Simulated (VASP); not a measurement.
# Al (P6_3/mmc) in VASP: a series of runs

The runs below take Al through single point, with PBEsol.

Everything below comes from runs of VASP 6.6.1. Logs are shortened: lines on timing, memory, paths and dates and some standing lists are left out, and cuts for length are marked.

### Step 1. The cell of the first run

The structure is hexagonal, space group P6_3/mmc (No. 194). Conventional cell: a = 2.921 Å, b = 2.921 Å, c = 4.521 Å, α = 90.00°, β = 90.00°, γ = 120.00°. Within 3.7 Å of Al (site symmetry -6m2) lie 12 Al at 2.82 to 2.92 Å.

This isn't the form of Al at room conditions, which is fcc.

### Step 2. Single point, PBEsol

INCAR

```
  ALGO = Normal
  EDIFF = 1E-6
  ENCUT = 500
  GGA = PS
  GGA_COMPAT = False
  ISIF = 2
  ISMEAR = -5
  LASPH = True
  LCHARG = False
  LREAL = False
  LWAVE = False
  NBANDS = 10
  NELM = 120
  PREC = Accurate
  SIGMA = 0.15
```

KPOINTS

```
k-points
0
Gamma
  24 24 14
```

POSCAR

```
Al
1.0
    2.9213219352      0.0000000000      0.0000000000
   -1.4606609676      2.5299390086      0.0000000000
    0.0000000000      0.0000000000      4.5213833727
Al
2
Direct
    0.6666666667      0.3333333333      0.7500000000
    0.3333333333      0.6666666667      0.2500000000
```

Potentials or basis: VASP PAW PBE potentials, release 64 (Al).

Run with:

```sh
> cat potpaw_PBE.64/Al/POTCAR > POTCAR
> mpirun -np 1 vasp_std > vasp.out
```

OUTCAR:

```text
EDIFF = 1E-6
   ENCUT = 500
   GGA = PS
   ISIF = 2
   ISMEAR = -5
   LASPH = True
   LREAL = False
   NELM = 120
   PREC = Accurate

 ion  position               nearest neighbor table
   1  0.667  0.333  0.750-   2 2.82   2 2.82   2 2.82   2 2.82   2 2.82   2 2.82
   2  0.333  0.667  0.250-   1 2.82   1 2.82   1 2.82   1 2.82   1 2.82   1 2.82

  LATTYP: Found a hexagonal cell.
 ALAT       =     2.9213219352
 C/A-ratio  =     1.5477182840

  Lattice vectors:

 A1 = (   2.9213219352,   0.0000000000,   0.0000000000)
 A2 = (  -1.4606609676,   2.5299390086,   0.0000000000)
 A3 = (   0.0000000000,   0.0000000000,   4.5213833727)

Analysis of symmetry for initial positions (statically):
=====================================================================
 Subroutine PRICEL returns:
 Original cell was already a primitive cell.

 Routine SETGRP: Setting up the symmetry group for a
 hexagonal supercell.

 Subroutine GETGRP returns: Found 24 space group operations
 (whereof 12 operations were pure point group operations)
 out of a pool of 24 trial point group operations.

The static configuration has the point symmetry D_3d.
 The point group associated with its full space group is D_6h.

Analysis of symmetry for dynamics (positions and initial velocities):
=====================================================================
 Subroutine PRICEL returns:
 Original cell was already a primitive cell.

 Routine SETGRP: Setting up the symmetry group for a
 hexagonal supercell.

 Subroutine GETGRP returns: Found 24 space group operations
 (whereof 12 operations were pure point group operations)
 out of a pool of 24 trial point group operations.

The dynamic configuration has the point symmetry D_3d.
 The point group associated with its full space group is D_6h.

 Subroutine INISYM returns: Found 24 space group operations
 (whereof 12 operations are pure point group operations),
 and found     1 'primitive' translations

----------------------------------------------------------------------------------------

                                     Primitive cell

  volume of cell :      33.4165

  direct lattice vectors                    reciprocal lattice vectors
     2.921321935  0.000000000  0.000000000     0.342310783  0.197633223  0.000000000
    -1.460660968  2.529939009  0.000000000     0.000000000  0.395266446  0.000000000
     0.000000000  0.000000000  4.521383373     0.000000000  0.000000000  0.221171247

  length of vectors
     2.921321935  2.921321935  4.521383373     0.395266446  0.395266446  0.221171247

[... 86 lines left out ...]
   IBRION =     -1    ionic relax: 0-MD 1-quasi-New 2-CG
   NFREE  =      0    steps in history (QN), initial steepest desc. (CG)
   ISIF   =      2    stress and relaxation
   ISYM   =      2    0-nonsym 1-usesym 2-fastsym
   POTIM  = 0.5000    time-step for ionic-motion
   TEBEG  =    0.0;   TEEND  =   0.0 temperature during run
   PSTRESS=    0.0 pullay stress
   NELECT =       6.0000    total number of electrons
   NUPDOWN=      -1.0000    fix difference up-down
   EMIN   =  10.00;   EMAX   =-10.00  energy-range for DOS
   EFERMI =   0.00;   METHOD = LEGACY
   ISMEAR =    -5;   SIGMA  =   0.15  broadening in eV -4-tet -1-fermi 0-gaus
   EFERMI_NEDOS =   21; number of points for ismear=-14 and -15
   IALGO  =     38    algorithm
   IMIX   =      4    mixing-type and parameters
     AMIX     =   0.40;   BMIX     =  1.00
     AMIX_MAG =   1.60;   BMIX_MAG =  1.00
  volume/ion in A,a.u.               =      16.71       112.75
  Fermi-wavevector in a.u.,A,eV,Ry     =   0.923574  1.745302 11.605616  0.852989
  Thomas-Fermi vector in A             =   2.049225
   LORBIT       =      0    0 simple, 1 ext, 2 COOP (PROOUT), +10 PAW based schemes
   GGA     = PS    functional components
   LHFCALC =     F    Hartree Fock is set to
   AEXX    =    0.0000 exact exchange contribution
   IVDW    =     0    specifies the selected vdW correction
   LEPSILON=     F    determine dielectric tensor
   LRPA    =     F    only Hartree local field effects (RPA)
 non-spin polarized calculation
 Fermi weights with tetrahedron method with Bloechl corrections
  energy-cutoff  :      500.00
  volume of cell :       33.42
 maximum number of plane-waves:       865
 NGX is ok and might be reduce to    24

 number of electron       6.0000000 magnetization

 Free energy of the ion-electron system (eV)
  ---------------------------------------------------
  ext. energy  EPLUGINS =         0.00000000
  ---------------------------------------------------
  free energy    TOTEN  =        -8.09659045 eV

  energy without entropy =       -8.09659045  energy(sigma->0) =       -8.09659045

 E-fermi :   7.8273     XC(G=0): -10.2109

 val. band max:        7.9740073928   @ k =   0.2500   0.2500   0.5000
 cond. band min:       7.6550917718   @ k =   0.5000   0.0000   0.1429
 fundamental gap:     -0.3189156209
 Fermi energy:         7.8272784259

 k-point     1 :       0.0000    0.0000    0.0000
  band No.  band energies     occupation
      1      -3.2282      2.00000
      2       3.5824      2.00000
      3       4.1195      2.00000
      4      17.4045      0.00000
      5      17.4045      0.00000
      6      18.0371      0.00000
      7      18.0371      0.00000
      8      20.2064      0.00000
      9      20.9402      0.00000
     10      23.0501      0.00000
[... 287 lines left out ...]
 k-point    24 :       0.4583    0.0417    0.0000
  band No.  band energies     occupation
      1       1.9864      2.00000
      2       2.9559      2.00000
      3       8.3365     -0.08928
      4       9.2133      0.00000
      5       9.6486      0.00000
      6      10.1554      0.00000
      7      12.1587      0.00000
      8      15.2396      0.00000
      9      18.2596      0.00000
     10      18.6227      0.00000

 [... further k-points ...]
[... 5 lines left out ...]
  --------------------------------------------------------------------------------------
  -------------------------------------------------------------------------------------
  Total       -0.5940571     -0.5940571      0.1945037      0.0000000      0.0000000      0.0000000
  in kB      -28.4824892    -28.4824892      9.3256183      0.0000000      0.0000000      0.0000000
  external PRESSURE =     -15.8797867 kB  Pullay stress =       0.0000000 kB

 VOLUME and BASIS-vectors are now :
 -----------------------------------------------------------------------------
  energy-cutoff  :      500.00
  volume of cell :       33.42
      direct lattice vectors                 reciprocal lattice vectors
     2.921321935  0.000000000  0.000000000     0.342310783  0.197633223  0.000000000
    -1.460660968  2.529939009  0.000000000     0.000000000  0.395266446  0.000000000
     0.000000000  0.000000000  4.521383373     0.000000000  0.000000000  0.221171247

 POSITION                                       TOTAL-FORCE (eV/Angst)
 -----------------------------------------------------------------------------------
      1.46066      0.84331      3.39104         0.000000     -0.000000      0.000000
     -0.00000      1.68663      1.13035        -0.000000      0.000000      0.000000
 -----------------------------------------------------------------------------------
    total drift:                                0.000000     -0.000000     -0.000000

  FREE ENERGIE OF THE ION-ELECTRON SYSTEM (eV)
  ---------------------------------------------------
  free  energy   TOTEN  =        -8.0965904482 eV

  energy  without entropy=       -8.0965904482  energy(sigma->0) =       -8.09659045
```

Run time: 2.2 min. Hardware: 1 thread of Intel Xeon 8259CL, shared host; peak memory 0.26 GiB.

Results:

```
Free energy            : -8.0966 eV
Pressure               : -1.6 GPa
Band gap on the k mesh : zero (bands 3 and 4 overlap by 8.17 eV)
```

Levels at points of the mesh, in eV from the Fermi level:
| k point | band 1 | band 2 | band 3 | band 4 | band 5 | band 6 | band 7 |
| --- | --- | --- | --- | --- | --- | --- | --- |
| (0.00, 0.00, 0.00) | -11.06 | -4.24 | -3.71 | 9.58 | 9.58 | 10.21 | 10.21 |
| (0.50, 0.00, 0.00) | -5.54 | -5.24 | 0.65 | 1.61 | 1.61 | 2.09 | 4.89 |
| (0.00, 0.00, 0.50) | -9.26 | -9.26 | 4.43 | 4.43 | 11.00 | 11.00 | 11.00 |
| (0.50, 0.00, 0.50) | -3.97 | -3.97 | -3.30 | -3.30 | 6.44 | 6.44 | 7.50 |

Caveat: the PAW data sets were made with another functional, which shifts forces and pressure a little; tetrahedron occupations give inexact forces and stress in metals.

### Step 3. Single point, PBEsol

This run uses another cell than the first one, of 17.13 Å³/atom.

INCAR

```
PREC = Accurate
ENCUT = 500
EDIFF = 1E-6
ISMEAR = 0
SIGMA = 0.15
LREAL = False
LASPH = True
NELM = 120
ALGO = Normal
ISIF = 2
LWAVE = False
LCHARG = False
GGA = PS
NBANDS = 10
GGA_COMPAT = False
```

KPOINTS

```
Automatic mesh
0
Gamma
  24 24 14
```

POSCAR

```
Al
1.0
    2.8500701807      0.0000000000      0.0000000000
   -1.4250350903      2.4682331791      0.0000000000
    0.0000000000      0.0000000000      4.8691820937
Al
2
Direct
    0.6666666667      0.3333333333      0.7500000000
    0.3333333333      0.6666666667      0.2500000000
```

Potentials or basis: VASP PAW PBE potentials, release 64 (Al).

Run with:

```sh
> cat potpaw_PBE.64/Al/POTCAR > POTCAR
> mpirun -np 1 vasp_std > vasp.out
```

It took 1.9 min on 1 thread of Intel Xeon 8259CL, shared host; peak memory 0.25 GiB.

The run converged. Its results:

* Free energy: -8.1026 eV
* Pressure: -3.3 GPa
* Band gap on the k mesh: zero (bands 3 and 4 overlap by 6.79 eV)

Stress tensor (GPa, compression positive):
```
-2.66  0.00  0.00
 0.00 -2.66  0.00
 0.00  0.00 -4.47
```

Levels at points of the mesh, in eV from the Fermi level:
```tsv
k point	band 1	band 2	band 3	band 4	band 5	band 6
(0.00, 0.00, 0.00)	-10.86	-4.84	-4.64	10.99	10.99	11.26
(0.50, 0.00, 0.00)	-4.99	-4.84	0.63	0.70	1.37	1.50
(0.00, 0.00, 0.50)	-9.31	-9.31	2.58	2.58	12.14	12.14
(0.50, 0.00, 0.50)	-3.72	-3.72	-3.07	-3.07	7.30	7.30
```

Caveat: the cell stands under tension; the PAW data sets were made with another functional, which shifts forces and pressure a little.

### Step 4. Single point, PBEsol

This run uses another cell than the first one, of 13.98 Å³/atom.

INCAR

```
SYSTEM = Al
PREC     = Accurate       ! precision mode
ENCUT    = 500            ! plane-wave cutoff, eV
EDIFF    = 1E-6           ! SCF threshold, eV
ISMEAR   = 0              ! smearing method
SIGMA    = 0.15           ! smearing width, eV
LREAL    = .FALSE.        ! projectors in reciprocal space
LASPH    = .TRUE.         ! aspherical terms in the spheres
NELM     = 120            ! most SCF steps
ALGO     = Normal         ! electronic algorithm
ISIF     = 2              ! what is computed and relaxed
LWAVE    = .FALSE.        ! write WAVECAR
LCHARG   = .FALSE.        ! write CHGCAR
GGA      = PS             ! functional
NBANDS   = 10             ! bands
GGA_COMPAT= .FALSE.
```

KPOINTS

```
regular mesh
0
G
  24 24 14
  0 0 0
```

POSCAR

```
Al
1.0
    2.7075666717      0.0000000000      0.0000000000
   -1.3537833358      2.3448215201      0.0000000000
    0.0000000000      0.0000000000      4.4054504657
Al
2
Direct
    0.6666666667      0.3333333333      0.7500000000
    0.3333333333      0.6666666667      0.2500000000
```

Run with:

```sh
> cat potpaw_PBE.64/Al/POTCAR > POTCAR
> mpirun -np 1 vasp_std > vasp.out
```

Wall time 92 s (1 thread of Intel Xeon 8259CL, shared host); peak memory 0.22 GiB.

The run converged. Its results:

```
Free energy            : -7.9031 eV
Pressure               : 17.1 GPa
Band gap on the k mesh : zero (bands 3 and 4 overlap by 8.05 eV)
```

Stress tensor (GPa, compression positive):
```
16.58  0.00  0.00
 0.00 16.58  0.00
 0.00  0.00 18.19
```

Levels at points of the mesh, in eV from the Fermi level:
```
           k point  band 1  band 2  band 3  band 4  band 5  band 6  band 7
(0.00, 0.00, 0.00)  -12.34   -5.26   -4.59   11.83   11.83   11.90   11.90
(0.50, 0.00, 0.00)   -5.83   -5.81    0.59    1.25    1.48    2.13    6.35
(0.00, 0.00, 0.50)  -10.45  -10.45    3.84    3.84   12.74   12.74   12.74
(0.50, 0.00, 0.50)   -4.48   -4.48   -3.44   -3.44    7.92    7.92    7.93
```

Caveat: the cell stands under pressure; the PAW data sets were made with another functional, which shifts forces and pressure a little.

(Part 1 of 2 ends here.)

The gap in the log of VASP goes by the Fermi energy; the results here count the filled bands.